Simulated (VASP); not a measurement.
# Sn3Se (Fm-3m) in VASP: a series of runs

The runs below take Sn3Se through relaxation of cell and atoms, single point, with revPBE.

Everything below comes from runs of VASP 6.6.1. Logs are shortened: lines on timing, memory, paths and dates and some standing lists are left out, and cuts for length are marked.

## 1. The cell of the first run

Symmetry: Fm-3m, No. 225, cubic system. Conventional cell: a = 7.470 Å, b = 7.470 Å, c = 7.470 Å, α = 90.00°, β = 90.00°, γ = 90.00°. Se (site symmetry m-3m) has 14 Sn at 3.23 to 3.73 Å within 4.3 Å. Within 4.3 Å of Sn (site symmetry m-3m) lie 8 Sn at 3.23 Å and 6 Se at 3.73 Å. Within 4.3 Å of Sn (site symmetry -43m) lie 4 Se at 3.23 Å and 10 Sn at 3.23 to 3.74 Å.

## 2. Relaxation of cell and atoms, revPBE

INCAR reads:

```
PREC     = Accurate       # precision mode
ENCUT    = 500            # plane-wave cutoff, eV
EDIFF    = 1E-7           # SCF threshold, eV
ISMEAR   = -1             # smearing method
SIGMA    = 0.1            # smearing width, eV
LREAL    = F              # projectors in reciprocal space
LASPH    = T              # aspherical terms in the spheres
NELM     = 120            # most SCF steps
ALGO     = Normal         # electronic algorithm
ISIF     = 3              # what is computed and relaxed
LWAVE    = F              # write WAVECAR
LCHARG   = F              # write CHGCAR
GGA      = RE             # functional
IBRION   = 2              # ionic algorithm
NSW      = 80             # ionic steps
EDIFFG   = -0.01          # ionic threshold
GGA_COMPAT= F            
NELMIN   = 4
```

KPOINTS reads:

```
Automatic mesh
0
Gamma
  5 5 5
```

POSCAR reads:

```
Sn3Se
1.0
    0.0000000000      3.7350000000      3.7350000000
    3.7350000000      0.0000000000      3.7350000000
    3.7350000000      3.7350000000      0.0000000000
Se Sn
1 3
Direct
    0.0000000000      0.0000000000      0.0000000000
    0.5000000000      0.5000000000      0.5000000000
    0.2500000000      0.2500000000      0.2500000000
    0.7500000000      0.7500000000      0.7500000000
```

Potentials or basis: VASP PAW PBE potentials, release 64 (Se, Sn_d).

Command:

```sh
> cat potpaw_PBE.64/Se/POTCAR potpaw_PBE.64/Sn_d/POTCAR > POTCAR
> mpirun -np 1 vasp_std > vasp.out
```

OUTCAR:

```text
PREC = Accurate
   ENCUT = 500
   EDIFF = 1E-7
   ISMEAR = -1
   LREAL = F
   LASPH = T
   NELM = 120
   ISIF = 3
   GGA = RE
   IBRION = 2
   NSW = 80
   EDIFFG = -0.01
   NELMIN = 4

 ion  position               nearest neighbor table
   1  0.000  0.000  0.000-   3 3.23   4 3.23   4 3.23   4 3.23   4 3.23   3 3.23   3 3.23   3 3.23

   2  0.500  0.500  0.500-   3 3.23   4 3.23   3 3.23   3 3.23   3 3.23   4 3.23   4 3.23   4 3.23

   3  0.250  0.250  0.250-   1 3.23   2 3.23   1 3.23   1 3.23   1 3.23   2 3.23   2 3.23   2 3.23
                             4 3.73   4 3.73   4 3.73   4 3.73   4 3.73   4 3.73
   4  0.750  0.750  0.750-   1 3.23   2 3.23   2 3.23   2 3.23   2 3.23   1 3.23   1 3.23   1 3.23
                             3 3.73   3 3.73   3 3.73   3 3.73   3 3.73   3 3.73

  LATTYP: Found a face centered cubic cell.
 ALAT       =     7.4700000000

  Lattice vectors:

 A1 = (   0.0000000000,   3.7350000000,   3.7350000000)
 A2 = (   3.7350000000,   0.0000000000,   3.7350000000)
 A3 = (   3.7350000000,   3.7350000000,   0.0000000000)

Analysis of symmetry for initial positions (statically):
=====================================================================
 Subroutine PRICEL returns:
 Original cell was already a primitive cell.

 Routine SETGRP: Setting up the symmetry group for a
 face centered cubic supercell.

 Subroutine GETGRP returns: Found 48 space group operations
 (whereof 48 operations were pure point group operations)
 out of a pool of 48 trial point group operations.

The static configuration has the point symmetry O_h .

Analysis of symmetry for dynamics (positions and initial velocities):
=====================================================================
 Subroutine PRICEL returns:
 Original cell was already a primitive cell.

 Routine SETGRP: Setting up the symmetry group for a
 face centered cubic supercell.

 Subroutine GETGRP returns: Found 48 space group operations
 (whereof 48 operations were pure point group operations)
 out of a pool of 48 trial point group operations.

The dynamic configuration has the point symmetry O_h .

 Subroutine INISYM returns: Found 48 space group operations
 (whereof 48 operations are pure point group operations),
 and found     1 'primitive' translations

----------------------------------------------------------------------------------------

                                     Primitive cell

  volume of cell :     104.2082

  direct lattice vectors                    reciprocal lattice vectors
     0.000000000  3.735000000  3.735000000    -0.133868809  0.133868809  0.133868809
     3.735000000  0.000000000  3.735000000     0.133868809 -0.133868809  0.133868809
     3.735000000  3.735000000  0.000000000     0.133868809  0.133868809 -0.133868809

  length of vectors
     5.282087655  5.282087655  5.282087655     0.231867578  0.231867578  0.231867578

  position of ions in fractional coordinates (direct lattice)
     0.000000000  0.000000000  0.000000000
     0.500000000  0.500000000  0.500000000
     0.250000000  0.250000000  0.250000000
     0.750000000  0.750000000  0.750000000

  ion indices of the primitive-cell ions
   primitive index   ion index
                 1           1
                 2           2
                 3           3
                 4           4

----------------------------------------------------------------------------------------

 KPOINTS: Automatic mesh

Automatic generation of k-mesh.
 Grid dimensions read from file:
 generate k-points for:    5    5    5

 Generating k-lattice:

  Cartesian coordinates                     Fractional coordinates (reciprocal lattice)
    -0.026773762  0.026773762  0.026773762     0.200000000  0.000000000  0.000000000
     0.026773762 -0.026773762  0.026773762     0.000000000  0.200000000  0.000000000
     0.026773762  0.026773762 -0.026773762     0.000000000  0.000000000  0.200000000

  Length of vectors
     0.046373516  0.046373516  0.046373516

  Shift w.r.t. Gamma in fractional coordinates (k-lattice)
     0.000000000  0.000000000  0.000000000

 Subroutine IBZKPT returns following result:
 ===========================================

 Found     10 irreducible k-points:

 Following reciprocal coordinates:
            Coordinates               Weight
  0.000000  0.000000  0.000000      1.000000
  0.200000  0.000000  0.000000      8.000000
  0.400000  0.000000  0.000000      8.000000
  0.200000  0.200000  0.000000      6.000000
  0.400000  0.200000  0.000000     24.000000
 -0.400000  0.200000  0.000000     24.000000
 -0.200000  0.200000  0.000000     12.000000
  0.400000  0.400000  0.000000      6.000000
 -0.400000  0.400000  0.000000     12.000000
 -0.400000  0.400000  0.200000     24.000000
   k-points           NKPTS =     10   k-points in BZ     NKDIM =     10   number of bands    NBANDS=     28
   number of dos      NEDOS =    301   number of ions     NIONS =      4
   total plane-waves  NPLWV =  64000
   dimension x,y,z NGX =    40 NGY =   40 NGZ =   40
   dimension x,y,z NGXF=    80 NGYF=   80 NGZF=   80
   ions per type =               1   3
   NGX,Y,Z   is equivalent  to a cutoff of  12.59, 12.59, 12.59 a.u.
   NGXF,Y,Z  is equivalent  to a cutoff of  25.18, 25.18, 25.18 a.u.
 SYSTEM =  unknown system
   PREC   = accura    normal or accurate (medium, high low for compatibility)
   ISTART =      0    job   : 0-new  1-cont  2-samecut
   ICHARG =      2    charge: 1-file 2-atom 10-const
   ISPIN  =      1    spin polarized calculation?
   LNONCOLLINEAR =      F non collinear calculations
   LSORBIT =      F    spin-orbit coupling
   LASPH  =      T    aspherical Exc in radial PAW
   ENCUT  =  500.0 eV  36.75 Ry    6.06 a.u.   9.63  9.63  9.63*2*pi/ulx,y,z
   NELM   =    120;   NELMIN=  4; NELMDL= -5     # of ELM steps
   EDIFF  = 0.1E-06   stopping-criterion for ELM
   LREAL  =      F    real-space projection
   EDIFFG = -.1E-01   stopping-criterion for IOM
   NSW    =     80    number of steps for IOM
   IBRION =      2    ionic relax: 0-MD 1-quasi-New 2-CG
   NFREE  =      1    steps in history (QN), initial steepest desc. (CG)
   ISIF   =      3    stress and relaxation
   ISYM   =      2    0-nonsym 1-usesym 2-fastsym
   POTIM  = 0.5000    time-step for ionic-motion
   TEBEG  =    0.0;   TEEND  =   0.0 temperature during run
   PSTRESS=    0.0 pullay stress
   NELECT =      48.0000    total number of electrons
   NUPDOWN=      -1.0000    fix difference up-down
   EMIN   =  10.00;   EMAX   =-10.00  energy-range for DOS
   EFERMI =   0.00;   METHOD = LEGACY
   ISMEAR =    -1;   SIGMA  =   0.10  broadening in eV -4-tet -1-fermi 0-gaus
   EFERMI_NEDOS =   21; number of points for ismear=-14 and -15
   IALGO  =     38    algorithm
   IMIX   =      4    mixing-type and parameters
     AMIX     =   0.40;   BMIX     =  1.00
     AMIX_MAG =   1.60;   BMIX_MAG =  1.00
  volume/ion in A,a.u.               =      26.05       175.81
  Fermi-wavevector in a.u.,A,eV,Ry     =   1.264313  2.389205 21.748744  1.598488
  Thomas-Fermi vector in A             =   2.397625
   LORBIT       =      0    0 simple, 1 ext, 2 COOP (PROOUT), +10 PAW based schemes
   GGA     = RE    functional components
   LHFCALC =     F    Hartree Fock is set to
   AEXX    =    0.0000 exact exchange contribution
   IVDW    =     0    specifies the selected vdW correction
   LEPSILON=     F    determine dielectric tensor
   LRPA    =     F    only Hartree local field effects (RPA)
 conjugate gradient relaxation of ions
 non-spin polarized calculation
  energy-cutoff  :      500.00
  volume of cell :      104.21
 maximum number of plane-waves:      2685
   NGX = 19   NGY = 19   NGZ = 19

--------------------------------------- Ionic step        1  -------------------------------------------

 number of electron      48.0000025 magnetization

 Free energy of the ion-electron system (eV)
  ---------------------------------------------------
  ext. energy  EPLUGINS =         0.00000000
  ---------------------------------------------------
  free energy    TOTEN  =       -13.65401247 eV

  energy without entropy =      -13.56446354  energy(sigma->0) =      -13.60923801

------------------------ aborting loop because EDIFF is reached ----------------------------------------

  FORCE on cell =-STRESS in cart. coord.  units (eV):
  Direction    XX          YY          ZZ          XY          YZ          ZX
  --------------------------------------------------------------------------------------
  -------------------------------------------------------------------------------------
  Total        0.6814888      0.6814888      0.6814888      0.0000000      0.0000000      0.0000000
  in kB       10.4777372     10.4777372     10.4777372      0.0000000      0.0000000      0.0000000
  external PRESSURE =      10.4777372 kB  Pullay stress =       0.0000000 kB

 VOLUME and BASIS-vectors are now :
 -----------------------------------------------------------------------------
  energy-cutoff  :      500.00
  volume of cell :      104.21
      direct lattice vectors                 reciprocal lattice vectors
     0.000000000  3.735000000  3.735000000    -0.133868809  0.133868809  0.133868809
     3.735000000  0.000000000  3.735000000     0.133868809 -0.133868809  0.133868809
     3.735000000  3.735000000  0.000000000     0.133868809  0.133868809 -0.133868809
[... 39 lines left out ...]
 POSITION                                       TOTAL-FORCE (eV/Angst)
 -----------------------------------------------------------------------------------
      7.53140      7.53140      7.53140         0.000000     -0.000000     -0.000000
      3.76570      3.76570      3.76570         0.000000     -0.000000     -0.000000
      1.88285      1.88285      1.88285        -0.000000     -0.000000     -0.000000
      5.64855      5.64855      5.64855         0.000000      0.000000      0.000000
 -----------------------------------------------------------------------------------
    total drift:                               -0.000000      0.000000      0.000000

  FREE ENERGIE OF THE ION-ELECTRON SYSTEM (eV)
  ---------------------------------------------------
  free  energy   TOTEN  =       -13.6611228425 eV

  energy  without entropy=      -13.5675114714  energy(sigma->0) =      -13.61431716

--------------------------------------- Ionic step        3  -------------------------------------------

 number of electron      48.0000015 magnetization

 Free energy of the ion-electron system (eV)
  ---------------------------------------------------
  ext. energy  EPLUGINS =         0.00000000
  ---------------------------------------------------
  free energy    TOTEN  =       -13.66126155 eV

  energy without entropy =      -13.56815485  energy(sigma->0) =      -13.61470820

 E-fermi :   7.0155     XC(G=0): -10.1259

 val. band max:        6.9925349687   @ k =   0.2000   0.0000   0.0000
 cond. band min:       7.0687525598   @ k =  -0.4000   0.4000   0.0000
 fundamental gap:      0.0762175911
 Fermi energy:         7.0154770636

 k-point     1 :       0.0000    0.0000    0.0000
  band No.  band energies     occupation
      1     -14.5852      2.00000
      2     -14.5852      2.00000
      3     -14.5535      2.00000
      4     -14.5535      2.00000
      5     -14.5535      2.00000
      6     -14.5471      2.00000
[... 20 lines left out ...]
     27       6.5163      1.98650
[... 300 lines left out ...]
 POSITION                                       TOTAL-FORCE (eV/Angst)
 -----------------------------------------------------------------------------------
      0.00000      0.00000      0.00000         0.000000      0.000000     -0.000000
      3.76189      3.76189      3.76189        -0.000000      0.000000     -0.000000
      1.88094      1.88094      1.88094         0.000000      0.000000     -0.000000
      5.64283      5.64283      5.64283        -0.000000     -0.000000      0.000000
 -----------------------------------------------------------------------------------
    total drift:                               -0.000000     -0.000000      0.000000

  FREE ENERGIE OF THE ION-ELECTRON SYSTEM (eV)
  ---------------------------------------------------
  free  energy   TOTEN  =       -13.6612615455 eV

  energy  without entropy=      -13.5681548466  energy(sigma->0) =      -13.61470820

 reached required accuracy - stopping structural energy minimisation
```

It took 68 s on 1 thread of Intel Xeon Platinum 8375C at 2.90GHz (Ice Lake), shared host; peak memory 0.25 GiB.

Results:

```
Free energy                           : -13.6613 eV
Relaxed volume                        : 26.62 Å³/atom
Relaxed cell                          : a = 5.320 Å, b = 5.320 Å, c = 5.320 Å, α = 60.00°, β = 60.00°, γ = 60.00°
Space group after relaxing (to 0.1 Å) : Fm-3m (No. 225)
Energy gained by relaxing             : 1.8 meV/atom
Ionic steps                           : 3
Pressure after relaxing               : 0.0 GPa
```

The path:
```tsv
step	energy change (eV)	largest force (eV/Å)	pressure (GPa)	volume (Å³)
1	0.0000	0.0000	1.05	104.21
2	-0.0071	0.0000	-0.14	106.80
3	-0.0072	0.0000	0.00	106.47
```

Final structure:
```xyz
4
Lattice="0.0000 3.7619 3.7619 3.7619 0.0000 3.7619 3.7619 3.7619 0.0000" Properties=species:S:1:pos:R:3 pbc="T T T"
Se    0.0000    0.0000    0.0000
Sn    3.7619    3.7619    3.7619
Sn    1.8809    1.8809    1.8809
Sn    5.6428    5.6428    5.6428
```

Levels at points of the mesh, in eV from the Fermi level:
| k point | band 21 | band 22 | band 23 | band 24 | band 25 | band 26 | band 27 | band 28 |
| --- | --- | --- | --- | --- | --- | --- | --- | --- |
| (0.00, 0.00, 0.00) | -2.81 | -2.81 | -1.20 | -1.20 | -1.20 | -0.50 | -0.50 | -0.50 |

Caveat: this odd mesh misses L, so gap, dielectric constants and Born charges aren't listed; the highest band is partly filled, so the run has too few bands; the PAW data sets were made with another functional, which shifts forces and pressure a little; spin-orbit coupling is left out, which moves the levels of the heavy elements.

(Part 1 of 2 ends here.)
